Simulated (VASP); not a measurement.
# AlAs (F-43m) in VASP: a series of runs, part 2 of 2

VASP 6.6.1.

**3. Vibrations by perturbation theory, PBEsol**

This run uses another cell than the first one, of 21.27 Å³/atom.

INCAR

```
  PREC = Accurate
  ENCUT = 500
  EDIFF = 1E-8
  ISMEAR = 0
  SIGMA = 0.01
  LREAL = False
  LASPH = True
  NELM = 120
  ALGO = Normal
  ISIF = 2
  LWAVE = False
  LCHARG = False
  GGA = PS
  IBRION = 8
  NSW = 1
  LEPSILON = True
  GGA_COMPAT = False
```

KPOINTS

```
regular mesh
0
Gamma
  8 8 8
```

POSCAR

```
AlAs
1.0
    0.0000000000      2.7707294328      2.7707294328
    2.7707294328      0.0000000000      2.7707294328
    2.7707294328      2.7707294328      0.0000000000
Al As
1 1
Direct
    0.0000000000      0.0000000000      0.0000000000
    0.7500000000      0.7500000000      0.7500000000
```

Potentials or basis: VASP PAW PBE potentials, release 64 (Al, As).

Launch:

```sh
$ cat potpaw_PBE.64/Al/POTCAR potpaw_PBE.64/As/POTCAR > POTCAR
$ mpirun -np 1 vasp_std > vasp.out
```

OUTCAR:

```text
PREC = Accurate
   ENCUT = 500
   EDIFF = 1E-8
   ISMEAR = 0
   LREAL = False
   LASPH = True
   NELM = 120
   ISIF = 2
   GGA = PS
   IBRION = 8
   NSW = 1
   LEPSILON = True

 ion  position               nearest neighbor table
   1  0.000  0.000  0.000-   2 2.40   2 2.40   2 2.40   2 2.40
   2  0.750  0.750  0.750-   1 2.40   1 2.40   1 2.40   1 2.40

  LATTYP: Found a face centered cubic cell.
 ALAT       =     5.5414588656

  Lattice vectors:

 A1 = (   0.0000000000,   2.7707294328,   2.7707294328)
 A2 = (   2.7707294328,   0.0000000000,   2.7707294328)
 A3 = (   2.7707294328,   2.7707294328,   0.0000000000)

Analysis of symmetry for initial positions (statically):
=====================================================================
 Subroutine PRICEL returns:
 Original cell was already a primitive cell.

 Routine SETGRP: Setting up the symmetry group for a
 face centered cubic supercell.

 Subroutine GETGRP returns: Found 24 space group operations
 (whereof 24 operations were pure point group operations)
 out of a pool of 48 trial point group operations.

The static configuration has the point symmetry T_d .

Analysis of symmetry for dynamics (positions and initial velocities):
=====================================================================
 Subroutine PRICEL returns:
 Original cell was already a primitive cell.

 Routine SETGRP: Setting up the symmetry group for a
 face centered cubic supercell.

 Subroutine GETGRP returns: Found 24 space group operations
[... 523 lines left out ...]
          XX          YY          ZZ          XY          YZ          ZX
  --------------------------------------------------------------------------------
  x     0.00000    -0.00000    -0.00000     0.00000     0.65427    -0.00000
  y    -0.00000     0.00000    -0.00000     0.00000    -0.00000     0.65427
  z    -0.00000    -0.00000     0.00000     0.65427     0.00000    -0.00000

 BORN EFFECTIVE CHARGES (including local field effects) (in |e|, cummulative output)
 ---------------------------------------------------------------------------------
 ion    1
    1     2.11439    -0.00000    -0.00000
    2     0.00000     2.11439    -0.00000
    3     0.00000    -0.00000     2.11439
 ion    2
    1    -2.11439     0.00000     0.00000
    2     0.00000    -2.11439     0.00000
    3    -0.00000     0.00000    -2.11439

 INTERNAL STRAIN TENSOR FOR ION    2 for displacements in x,y,z  (eV/Angst):
          X           Y           Z          XY          YZ          ZX
  --------------------------------------------------------------------------------
  x     0.00000    -0.00000    -0.00000     0.00000    10.74205     0.00000
  y     0.00000    -0.00000     0.00000     0.00000     0.00000    10.74205
  z     0.00000    -0.00000     0.00000    10.74205     0.00000     0.00000

 SECOND DERIVATIVES (NOT SYMMETRIZED)
 ------------------------------------
               1X          1Y          1Z          2X          2Y          2Z
  1X   -10.826977    0.000000    0.000000   10.826977    0.000000    0.000000
  1Y     0.000000  -10.826977    0.000000    0.000000   10.826977    0.000000
  1Z     0.000000    0.000000  -10.826977    0.000000    0.000000   10.826977
  2X    10.825828    0.000000    0.000000  -10.825828    0.000000    0.000000
  2Y     0.000000   10.825828    0.000000    0.000000  -10.825828    0.000000
  2Z     0.000000    0.000000   10.825828    0.000000    0.000000  -10.825828

 Eigenvectors and eigenvalues of the dynamical matrix
 ----------------------------------------------------

   1 f  =   11.549363 THz    72.566785 2PiTHz  385.245266 cm-1    47.764304 meV
             X         Y         Z           dx          dy          dz
      0.000000  0.000000  0.000000     0.000000    0.857467    0.000000
      4.156094  4.156094  4.156094     0.000000   -0.514539    0.000000
[... 21 lines left out ...]
   6 f/i=    0.000270 THz     0.001699 2PiTHz    0.009020 cm-1     0.001118 meV
             X         Y         Z           dx          dy          dz
      0.000000  0.000000  0.000000     0.493914   -0.144140   -0.004853
      4.156094  4.156094  4.156094     0.823095   -0.240205   -0.008087

--------------------------------------------------------------------------------------------------------

 MACROSCOPIC STATIC DIELECTRIC TENSOR IONIC CONTRIBUTION
 ------------------------------------------------------
           1.756462     0.000000    -0.000000
           0.000000     1.756462    -0.000000
          -0.000000    -0.000000     1.756462
 ------------------------------------------------------

 ELASTIC MODULI CONTR FROM IONIC RELAXATION (kBar)
 Direction    XX          YY          ZZ          XY          YZ          ZX
 --------------------------------------------------------------------------------
 XX          -0.0000     -0.0000      0.0000     -0.0000      0.0000     -0.0000
 YY          -0.0000     -0.0000      0.0000      0.0000      0.0000      0.0000
 ZZ           0.0000      0.0000     -0.0000      0.0000     -0.0000     -0.0000
 XY          -0.0000      0.0000      0.0000   -397.5610      0.0000      0.0000
 YZ           0.0000      0.0000     -0.0000      0.0000   -397.5610     -0.0000
 ZX          -0.0000      0.0000     -0.0000      0.0000     -0.0000   -397.5610
 --------------------------------------------------------------------------------

 PIEZOELECTRIC TENSOR IONIC CONTR  for field in x, y, z        (C/m^2)
          XX          YY          ZZ          XY          YZ          ZX
  --------------------------------------------------------------------------------
  x     0.00000     0.00000    -0.00000     0.00000    -0.78631    -0.00000
  y    -0.00000     0.00000    -0.00000     0.00000    -0.00000    -0.78631
  z    -0.00000     0.00000     0.00000    -0.78631     0.00000     0.00000
```

OSZICAR:

```text
N       E                     dE             d eps       ncg     rms          rms(c)
DAV:   1     0.145915589153E+02    0.14592E+02   -0.32123E+03   480   0.747E+02
DAV:   2    -0.969258705458E+01   -0.24284E+02   -0.23340E+02   624   0.911E+01
DAV:   3    -0.102887035228E+02   -0.59612E+00   -0.59612E+00   624   0.191E+01
[... 150 lines left out ...]
RMM:   6    -0.457876486257E-01    0.47149E-05    0.73501E-07  2610   0.157E-03    0.148E-03
RMM:   7    -0.457844270555E-01    0.32216E-05    0.17966E-07  2609   0.619E-04    0.248E-04
RMM:   8    -0.457841081212E-01    0.31893E-06    0.40411E-08  2671   0.155E-04    0.232E-05
RMM:   9    -0.457841342557E-01   -0.26135E-07    0.20266E-08  2708   0.409E-05    0.501E-06
RMM:  10    -0.457841460972E-01   -0.11842E-07    0.56646E-09  2779   0.780E-06    0.364E-06
RMM:  11    -0.457841473441E-01   -0.12468E-08    0.53336E-09  2425   0.271E-06    0.133E-06
 Linear response finished
```

stdout:

```text
POSCAR found type information on POSCAR AlAs
 POSCAR found :  2 types and       2 ions
 scaLAPACK will be used
 -----------------------------------------------------------------------------
|                                                                             |
|                                                                             |
|     You enforced a specific xc type in the INCAR file but a different       |
[... 39 lines left out ...]
 force on displaced ion       1 direction 1 : -10.827   0.000   0.000
 Born effective charge ion    1 direction 1 :   2.068   0.000   0.000
 Linear response progress:
 first order change of Fermi-energy   0.26220E-03
 force on displaced ion       2 direction 1 : -10.826  -0.000  -0.000
 Born effective charge ion    2 direction 1 :  -2.156   0.000   0.000
 Born effective charges drift removed
 Linear response finished
```

It took 3.2 min on 1 thread of AMD EPYC 7R13 (Zen 3), shared host; peak memory 0.22 GiB.

What came out:

```
Electronic dielectric tensor (diagonal)                 : 9.63
Born charges (mean of the diagonal)                     : Al +2.11; As -2.11 e
Highest phonon frequency at Γ, LO-TO splitting left out : 385 cm⁻¹
```

Phonon frequencies in cm⁻¹ (negative: imaginary):
```csv
q point,frequencies
"(0.000, 0.000, 0.000)",0 0 0 385 385 385
```

Electronic dielectric tensor:
```
9.63 0.00 0.00
0.00 9.63 0.00
0.00 0.00 9.63
```

Born effective charge tensors (e):
atom 1, Al
```
2.11 0.00 0.00
0.00 2.11 0.00
0.00 0.00 2.11
```
atom 2, As
```
-2.11  0.00  0.00
 0.00 -2.11  0.00
 0.00  0.00 -2.11
```

Caveat: the cell stands under pressure or tension, which shifts response properties; the PAW data sets were made with another functional, which shifts forces and pressure a little.
